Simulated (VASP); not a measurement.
**KI: single point with r2SCAN**

The system is KI.

```
K I
1.0
     0.00000    3.98334    3.98334
     3.98334    0.00000    3.98334
     3.98334    3.98334    0.00000
K I
1 1
Direct
  0.00000 0.00000 0.00000
  0.25000 0.25000 0.25000
```

This cell differs from its parent crystal: strain +0.4%.

```
Program                : VASP 6.6.1
Task                   : single point
Functional             : r2SCAN
Potentials or basis    : VASP PAW PBE potentials, release 64 (K_sv, I)
Cutoff                 : 520 eV
k mesh                 : 6 × 6 × 6
Occupations            : gaussian, width 0.01 eV
Spin                   : no spin polarisation
Dipole correction      : no
Further INCAR settings : ALGO = Normal; EDIFF = 1e-06; NBANDS = 15
```

| Property | Result |
| --- | --- |
| Pressure | -0.1 GPa |
| Band gap on the k mesh | 4.45 eV |

Levels at points of the mesh, in eV from the valence-band top:
| k point | band 4 | band 5 | band 6 | band 7 | band 8 | band 9 | band 10 | band 11 | band 12 | band 13 |
| --- | --- | --- | --- | --- | --- | --- | --- | --- | --- | --- |
| (0.00, 0.00, 0.00) | -12.39 | -10.31 | 0.00 | 0.00 | 0.00 | 4.45 | 8.18 | 8.18 | 8.79 | 8.79 |
| (0.50, 0.00, 0.00) | -12.39 | -10.22 | -0.45 | -0.01 | -0.01 | 6.26 | 6.93 | 7.70 | 7.70 | 9.16 |
| (0.50, 0.50, 0.00) | -12.40 | -10.18 | -0.46 | -0.06 | -0.06 | 5.69 | 6.83 | 8.65 | 9.05 | 9.05 |

Run time: 2 min on 1 thread of Intel(R) Xeon(R) Platinum 8259CL CPU @ 2.50GHz (Skylake/Cascade Lake), with other jobs on the host, peak memory 0.29 GiB.

Caveat: the cell differs from its parent crystal (strain +0.4%); the structure was generated, so it needn't be the stable form of KI; the PAW data sets were made with another functional, which shifts forces and pressure a little; spin-orbit coupling is left out, which moves the levels of the heavy elements. A k mesh can miss the band edges.
